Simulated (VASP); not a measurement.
# SrScZn4B2 (P4mm) in VASP: single point with PBE

Aim: the single point of SrScZn4B2 with PBE.

Everything below comes from runs of VASP 6.6.1. Logs are shortened: lines on timing, memory, paths and dates and some standing lists are left out, and cuts for length are marked.

## Step 1: The cell of the first run

It takes space group P4mm (No. 99, tetragonal). Conventional cell: a = 3.264 Å, b = 3.264 Å, c = 13.503 Å, α = 90.00°, β = 90.00°, γ = 90.00°. Within 4.3 Å of Sr (site symmetry 4mm) lie 8 Zn at 3.26 to 3.35 Å and 4 Sr at 3.26 Å and 1 Sc at 4.01 Å. Within 3.3 Å of Sc (site symmetry 4mm) lie 1 B at 2.39 Å and 8 Zn at 2.87 to 2.94 Å and 4 Sc at 3.26 Å. Zn (site symmetry 4mm) has 4 Sc at 2.87 Å and 4 Sr at 3.26 Å and 5 Zn at 3.26 to 3.54 Å within 3.8 Å. Zn (site symmetry 4mm) has 5 Zn at 2.58 to 3.26 Å and 4 Sr at 3.35 Å within 3.4 Å. Zn (site symmetry 4mm) has 8 B at 2.35 to 3.12 Å and 6 Zn at 2.58 to 3.26 Å within 3.3 Å. Within 3.3 Å of Zn (site symmetry 4mm) lie 8 B at 2.37 to 3.19 Å and 5 Zn at 2.66 to 3.26 Å and 4 Sc at 2.94 Å. Within 2.2 Å of B (site symmetry 4mm) lie 1 B at 1.65 Å. Within 2.2 Å of B (site symmetry 4mm) lie 1 B at 1.65 Å.

## Step 2: Single point, PBE

The input, INCAR:

```
SYSTEM = SrScZn4B2
PREC     = Accurate       ! precision mode
ENCUT    = 520            ! plane-wave cutoff, eV
EDIFF    = 1E-6           ! SCF threshold, eV
ISMEAR   = 0              ! smearing method
SIGMA    = 0.1            ! smearing width, eV
LREAL    = .FALSE.        ! projectors in reciprocal space
LASPH    = .TRUE.         ! aspherical terms in the spheres
NELM     = 80             ! most SCF steps
ALGO     = Fast           ! electronic algorithm
ISIF     = 2              ! what is computed and relaxed
LWAVE    = .FALSE.        ! write WAVECAR
LCHARG   = .TRUE.         ! write CHGCAR
GGA      = PE             ! functional
LELF     = .TRUE.         ! ELF
LVHAR    = .TRUE.       
NBANDS   = 48             ! bands
```

The input, KPOINTS:

```
Automatic mesh
0
G
  12 12 4
  0 0 0
```

The input, POSCAR:

```
SrScZn4B2
1.0
    3.2637437640      0.0000000000      0.0000000000
    0.0000000000      3.2637437640      0.0000000000
    0.0000000000      0.0000000000     13.5031638107
Sr Sc Zn B
1 1 4 2
Direct
    0.5000000000      0.5000000000      0.1150580746
    0.5000000000      0.5000000000      0.8178207284
    0.0000000000      0.0000000000      0.9446829158
    0.0000000000      0.0000000000      0.2944782027
    0.0000000000      0.0000000000      0.4854162915
    0.0000000000      0.0000000000      0.6824468591
    0.5000000000      0.5000000000      0.5191215803
    0.5000000000      0.5000000000      0.6409753474
```

Potentials or basis: VASP PAW PBE potentials, release 64 (Sr_sv, Sc_sv, Zn, B).

Run with:

```bash
cat potpaw_PBE.64/Sr_sv/POTCAR potpaw_PBE.64/Sc_sv/POTCAR potpaw_PBE.64/Zn/POTCAR potpaw_PBE.64/B/POTCAR > POTCAR
mpirun -np 1 vasp_std > vasp.out
```

OUTCAR:

```text
SYSTEM = SrScZn4B2
   PREC = Accurate
   ENCUT = 520
   EDIFF = 1E-6
   ISMEAR = 0
   LREAL = .FALSE.
   LASPH = .TRUE.
   NELM = 80
   ISIF = 2
   GGA = PE

 ion  position               nearest neighbor table
   1  0.500  0.500  0.115-   3 3.26   3 3.26   3 3.26   3 3.26   4 3.35   4 3.35   4 3.35   4 3.35
                             2 4.01
   2  0.500  0.500  0.818-   8 2.39   3 2.87   3 2.87   3 2.87   3 2.87   6 2.94   6 2.94   6 2.94
                             6 2.94   1 4.01
   3  0.000  0.000  0.945-   2 2.87   2 2.87   2 2.87   2 2.87   1 3.26   1 3.26   1 3.26   1 3.26

   4  0.000  0.000  0.294-   5 2.58   1 3.35   1 3.35   1 3.35   1 3.35
   5  0.000  0.000  0.485-   7 2.35   7 2.35   7 2.35   7 2.35   4 2.58   6 2.66
   6  0.000  0.000  0.682-   8 2.37   8 2.37   8 2.37   8 2.37   5 2.66   2 2.94   2 2.94   2 2.94
                             2 2.94
   7  0.500  0.500  0.519-   8 1.65   5 2.35   5 2.35   5 2.35   5 2.35
   8  0.500  0.500  0.641-   7 1.65   6 2.37   6 2.37   6 2.37   6 2.37   2 2.39

  LATTYP: Found a simple tetragonal cell.
 ALAT       =     3.2637437640
 C/A-ratio  =     4.1373235116

  Lattice vectors:

 A1 = (   3.2637437640,   0.0000000000,   0.0000000000)
 A2 = (   0.0000000000,   3.2637437640,   0.0000000000)
 A3 = (   0.0000000000,   0.0000000000,  13.5031638107)

Analysis of symmetry for initial positions (statically):
=====================================================================
 Subroutine PRICEL returns:
 Original cell was already a primitive cell.

 Routine SETGRP: Setting up the symmetry group for a
 simple tetragonal supercell.

 Subroutine GETGRP returns: Found  8 space group operations
 (whereof  8 operations were pure point group operations)
 out of a pool of 16 trial point group operations.

The static configuration has the point symmetry C_4v.

Analysis of symmetry for dynamics (positions and initial velocities):
=====================================================================
 Subroutine PRICEL returns:
 Original cell was already a primitive cell.

 Routine SETGRP: Setting up the symmetry group for a
 simple tetragonal supercell.

 Subroutine GETGRP returns: Found  8 space group operations
 (whereof  8 operations were pure point group operations)
 out of a pool of 16 trial point group operations.

The dynamic configuration has the point symmetry C_4v.

 Subroutine INISYM returns: Found  8 space group operations
 (whereof  8 operations are pure point group operations),
 and found     1 'primitive' translations

----------------------------------------------------------------------------------------

                                     Primitive cell

  volume of cell :     143.8360

  direct lattice vectors                    reciprocal lattice vectors
     3.263743764  0.000000000  0.000000000     0.306396602  0.000000000  0.000000000
     0.000000000  3.263743764  0.000000000     0.000000000  0.306396602  0.000000000
     0.000000000  0.000000000 13.503163811     0.000000000  0.000000000  0.074056718

  length of vectors
     3.263743764  3.263743764 13.503163811     0.306396602  0.306396602  0.074056718

  position of ions in fractional coordinates (direct lattice)
     0.500000000  0.500000000  0.115058075
     0.500000000  0.500000000  0.817820728
     0.000000000  0.000000000  0.944682916
     0.000000000  0.000000000  0.294478203
     0.000000000  0.000000000  0.485416292
     0.000000000  0.000000000  0.682446859
     0.500000000  0.500000000  0.519121580
     0.500000000  0.500000000  0.640975347

  ion indices of the primitive-cell ions
   primitive index   ion index
                 1           1
                 2           2
                 3           3
                 4           4
                 5           5
                 6           6
                 7           7
                 8           8

----------------------------------------------------------------------------------------

 KPOINTS: Automatic mesh

Automatic generation of k-mesh.
 Grid dimensions read from file:
 generate k-points for:   12   12    4

 Generating k-lattice:

  Cartesian coordinates                     Fractional coordinates (reciprocal lattice)
     0.025533050  0.000000000  0.000000000     0.083333333  0.000000000  0.000000000
     0.000000000  0.025533050  0.000000000     0.000000000  0.083333333  0.000000000
     0.000000000  0.000000000  0.018514180     0.000000000  0.000000000  0.250000000

  Length of vectors
     0.025533050  0.025533050  0.018514180

  Shift w.r.t. Gamma in fractional coordinates (k-lattice)
     0.000000000  0.000000000  0.000000000

 Subroutine IBZKPT returns following result:
 ===========================================

 Found     84 irreducible k-points:

 Following reciprocal coordinates:
            Coordinates               Weight
  0.000000  0.000000  0.000000      1.000000
  0.083333  0.000000  0.000000      4.000000
  0.166667  0.000000  0.000000      4.000000
  0.250000  0.000000  0.000000      4.000000
  0.333333  0.000000  0.000000      4.000000
  0.416667  0.000000  0.000000      4.000000
[... 16 lines left out ...]
  0.333333  0.333333  0.000000      4.000000
  0.416667  0.333333  0.000000      8.000000
 [... further k-points ...]
   k-points           NKPTS =     84   k-points in BZ     NKDIM =     84   number of bands    NBANDS=     48
   number of dos      NEDOS =    301   number of ions     NIONS =      8
   total plane-waves  NPLWV =  57600
   dimension x,y,z NGX =    24 NGY =   24 NGZ =  100
   dimension x,y,z NGXF=    48 NGYF=   48 NGZF=  200
   ions per type =               1   1   4   2
   NGX,Y,Z   is equivalent  to a cutoff of  12.22, 12.22, 12.31 a.u.
   NGXF,Y,Z  is equivalent  to a cutoff of  24.45, 24.45, 24.62 a.u.
 SYSTEM =  SrScZn4B2
   PREC   = accura    normal or accurate (medium, high low for compatibility)
   ISTART =      0    job   : 0-new  1-cont  2-samecut
   ICHARG =      2    charge: 1-file 2-atom 10-const
   ISPIN  =      1    spin polarized calculation?
   LNONCOLLINEAR =      F non collinear calculations
   LSORBIT =      F    spin-orbit coupling
   LASPH  =      T    aspherical Exc in radial PAW
   ENCUT  =  520.0 eV  38.22 Ry    6.18 a.u.   6.07  6.07 25.11*2*pi/ulx,y,z
   NELM   =     80;   NELMIN=  2; NELMDL= -5     # of ELM steps
   EDIFF  = 0.1E-05   stopping-criterion for ELM
   LREAL  =      F    real-space projection
   EDIFFG = 0.1E-04   stopping-criterion for IOM
   NSW    =      0    number of steps for IOM
   IBRION =     -1    ionic relax: 0-MD 1-quasi-New 2-CG
   NFREE  =      0    steps in history (QN), initial steepest desc. (CG)
   ISIF   =      2    stress and relaxation
   ISYM   =      2    0-nonsym 1-usesym 2-fastsym
   POTIM  = 0.5000    time-step for ionic-motion
   TEBEG  =    0.0;   TEEND  =   0.0 temperature during run
   PSTRESS=    0.0 pullay stress
   NELECT =      75.0000    total number of electrons
   NUPDOWN=      -1.0000    fix difference up-down
   EMIN   =  10.00;   EMAX   =-10.00  energy-range for DOS
   EFERMI =   0.00;   METHOD = LEGACY
   ISMEAR =     0;   SIGMA  =   0.10  broadening in eV -4-tet -1-fermi 0-gaus
   EFERMI_NEDOS =   21; number of points for ismear=-14 and -15
   IALGO  =     68    algorithm
   IMIX   =      4    mixing-type and parameters
     AMIX     =   0.40;   BMIX     =  1.00
     AMIX_MAG =   1.60;   BMIX_MAG =  1.00
  volume/ion in A,a.u.               =      17.98       121.33
  Fermi-wavevector in a.u.,A,eV,Ry     =   1.317668  2.490032 23.623105  1.736249
  Thomas-Fermi vector in A             =   2.447693
   LORBIT       =      0    0 simple, 1 ext, 2 COOP (PROOUT), +10 PAW based schemes
   GGA     = PE    functional components
   LHFCALC =     F    Hartree Fock is set to
   AEXX    =    0.0000 exact exchange contribution
   IVDW    =     0    specifies the selected vdW correction
   LEPSILON=     F    determine dielectric tensor
   LRPA    =     F    only Hartree local field effects (RPA)
 non-spin polarized calculation
 RMM-DIIS sequential band-by-band and
 Gauss-broadening in eV      SIGMA  =   0.10
  energy-cutoff  :      520.00
  volume of cell :      143.84
 maximum number of plane-waves:      3920
   NGX = 13   NGY = 13   NGZ = 51

 number of electron      74.9999998 magnetization

 Free energy of the ion-electron system (eV)
  ---------------------------------------------------
  ext. energy  EPLUGINS =         0.00000000
  ---------------------------------------------------
  free energy    TOTEN  =       -22.86569106 eV

  energy without entropy =      -22.84346773  energy(sigma->0) =      -22.85457940

 E-fermi :   2.8868     XC(G=0): -10.2890

 val. band max:        2.8866657746   @ k =   0.4167   0.1667   0.5000
 cond. band min:       2.8906174608   @ k =   0.2500   0.0000   0.0000
 fundamental gap:      0.0039516862
 Fermi energy:         2.8868250449

 k-point     1 :       0.0000    0.0000    0.0000
  band No.  band energies     occupation
      1     -46.5588      2.00000
      2     -32.8983      2.00000
      3     -25.1497      2.00000
      4     -25.1497      2.00000
      5     -25.1320      2.00000
      6     -14.9391      2.00000
[... 40 lines left out ...]
     47       6.7594      0.00000
     48       8.0471      0.00000

 k-point     2 :       0.0833    0.0000    0.0000
  band No.  band energies     occupation
      1     -46.5574      2.00000
      2     -32.8899      2.00000
      3     -25.1649      2.00000
      4     -25.1484      2.00000
      5     -25.1302      2.00000
      6     -14.9269      2.00000
[... 40 lines left out ...]
     47       6.8898      0.00000
     48       7.8110      0.00000

 k-point     3 :       0.1667    0.0000    0.0000
  band No.  band energies     occupation
      1     -46.5536      2.00000
      2     -32.8668      2.00000
      3     -25.2063      2.00000
      4     -25.1447      2.00000
      5     -25.1250      2.00000
      6     -14.8934      2.00000
[... 1060 lines left out ...]
     47       6.1860      0.00000
     48       6.1956      0.00000

 k-point    24 :       0.4167    0.3333    0.0000
  band No.  band energies     occupation
      1     -46.5242      2.00000
      2     -32.6877      2.00000
      3     -25.3355      2.00000
      4     -25.2914      2.00000
      5     -25.0868      2.00000
      6     -15.4061      2.00000
[... 40 lines left out ...]
     47       6.1862      0.00000
     48       6.2678      0.00000

 [... further k-points ...]

------------------------ aborting loop because EDIFF is reached ----------------------------------------

  FORCE on cell =-STRESS in cart. coord.  units (eV):
  Direction    XX          YY          ZZ          XY          YZ          ZX
  --------------------------------------------------------------------------------------
  -------------------------------------------------------------------------------------
  Total        0.1709408      0.1709408      0.1760779      0.0000000      0.0000000      0.0000000
  in kB        1.9040958      1.9040958      1.9613165      0.0000000      0.0000000      0.0000000
  external PRESSURE =       1.9231693 kB  Pullay stress =       0.0000000 kB

 VOLUME and BASIS-vectors are now :
 -----------------------------------------------------------------------------
  energy-cutoff  :      520.00
  volume of cell :      143.84
      direct lattice vectors                 reciprocal lattice vectors
     3.263743764  0.000000000  0.000000000     0.306396602  0.000000000  0.000000000
     0.000000000  3.263743764  0.000000000     0.000000000  0.306396602  0.000000000
     0.000000000  0.000000000 13.503163811     0.000000000  0.000000000  0.074056718

 POSITION                                       TOTAL-FORCE (eV/Angst)
 -----------------------------------------------------------------------------------
      1.63187      1.63187      1.55365        -0.000000      0.000000     -0.000972
      1.63187      1.63187     11.04317        -0.000000     -0.000000      0.021135
      0.00000      0.00000     12.75621        -0.000000     -0.000000     -0.004212
      0.00000      0.00000      3.97639        -0.000000     -0.000000     -0.004657
      0.00000      0.00000      6.55466         0.000000     -0.000000     -0.005678
      0.00000      0.00000      9.21519         0.000000     -0.000000      0.016261
      1.63187      1.63187      7.00978        -0.000000     -0.000000     -0.006423
      1.63187      1.63187      8.65520        -0.000000     -0.000000     -0.015455
 -----------------------------------------------------------------------------------
    total drift:                                0.000000     -0.000000     -0.004952

  FREE ENERGIE OF THE ION-ELECTRON SYSTEM (eV)
  ---------------------------------------------------
  free  energy   TOTEN  =       -22.8656910615 eV

  energy  without entropy=      -22.8434677346  energy(sigma->0) =      -22.85457940
```

Wall time 9.7 min (1 thread of Intel Xeon 6975P-C (Granite Rapids), shared host); peak memory 0.62 GiB.

Results:

```yaml
Free_energy: -22.8657 eV
Pressure: 0.2 GPa
Largest_force: 0.021 eV/Å
Band_gap_on_the_k_mesh: zero (an odd number of electrons rules out a gap without spin polarisation)
```

Forces in eV/Å, atoms in the order of the input:
```
Sr   0.000  0.000 -0.001
Sc   0.000  0.000  0.021
Zn   0.000  0.000 -0.004
Zn   0.000  0.000 -0.005
Zn   0.000  0.000 -0.006
Zn   0.000  0.000  0.016
B    0.000  0.000 -0.006
B    0.000  0.000 -0.015
```
